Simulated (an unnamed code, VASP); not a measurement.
## BiTe5: VASP beside the unnamed code

INCAR

```
SYSTEM = BiTe5
ALGO = Normal
EDIFF = 1E-6
EDIFFG = -0.04
ENCUT = 600
GGA = PE
IBRION = 2
ISIF = 3
ISMEAR = 0
LASPH = .TRUE.
LCHARG = .FALSE.
LREAL = .FALSE.
LWAVE = .FALSE.
NELM = 60
NSW = 90
PREC = Accurate
SIGMA = 0.1
```

Contents of KPOINTS:

```
k-points
0
G
  4 4 4
  0 0 0
```

Contents of POSCAR:

```
BiTe5
1.0
    7.0147695500      0.0000000000      0.0000000000
    0.0000000000      7.0147695500      0.0000000000
    0.0000000000      0.0000000000      4.5350873700
Bi Te
1 5
Direct
    0.5000000000      0.5000000000      0.5000000000
    0.7391173500      0.0000000000      0.0000000000
    0.2608826500      0.0000000000      0.0000000000
    0.0000000000      0.7391173500      0.0000000000
    0.0000000000      0.2608826500      0.0000000000
    0.5000000000      0.5000000000      0.0000000000
```

Input for the unnamed code:

```yaml
crystal:
  lattice:
    - [7.01476955, 0.0, 0.0]
    - [0.0, 7.01476955, 0.0]
    - [0.0, 0.0, 4.53508737]
  atoms:
    - { symbol: Bi, position: [0.5, 0.5, 0.5] }
    - { symbol: Te, position: [0.73911735, 0.0, 0.0] }
    - { symbol: Te, position: [0.26088265, 0.0, 0.0] }
    - { symbol: Te, position: [0.0, 0.73911735, 0.0] }
    - { symbol: Te, position: [0.0, 0.26088265, 0.0] }
    - { symbol: Te, position: [0.5, 0.5, 0.0] }
basis:
  ecutwfc: 420
kpoints:
  mp_grid: { grid: [4, 4, 4] }
hamiltonian:
  xc: pbe
scf:
  occupations: { method: gaussian, width: 0.1 }
  lower_state_search: "off"
output:
  forces: true
  stress: true
  eigenvalues: true
relax:
  adjacent_minimum: "off"
  f_tol: 0.04
  max_steps: 70
  cell: { stress_tol: 0.4 }
```

Alike in both runs: task relaxation of cell and atoms; functional PBE; k mesh 4 × 4 × 4; occupations gaussian, width 0.1 eV; no spin polarisation.

|  | VASP | unnamed code |
| --- | --- | --- |
| version | VASP 6.6.1 | unnamed code |
| potentials or method | VASP PAW PBE potentials, release 64 (Bi_d, Te), cutoff 600 eV | scalar-relativistic, plane waves, PAW |
| valence electrons in the cell | 45 | 95 |

VASP gave:

- gap on the k mesh at the Fermi level, each at its own relaxed structure (eV): none
- relaxed volume (Å³/atom): 52.33
- relaxed cell length with the largest relative difference (Å): 5.908

Problem. What did the unnamed code give for the same quantities?

Solution. gap on the k mesh at the Fermi level, each at its own relaxed structure (eV): none; relaxed volume (Å³/atom): 52.36; relaxed cell length with the largest relative difference (Å): 5.934.

A gap of «none» marks a metal or a gap that the smearing closes. VASP's potentials hold 45 valence electrons a cell and the unnamed code's 95, so a difference there can come from the potentials and not from the codes.

Spin-orbit coupling is off throughout. Noted on VASP's run: the volume moved by over 15 %.

Time and hardware:

- unnamed code: 250 s of wall time on 1 thread of an Arm Neoverse V1, started by `dft run input.yaml --threads 1 --pin off --max-ram 2560MiB --backend cpu --events-out ev --progress --plain --runs-dir out`.

Each run was timed once on a host shared with other jobs, which can slow it. The unnamed code's time covers its whole relaxation, of 13 steps. The unnamed code was a development build. These times show the scale of the cost.
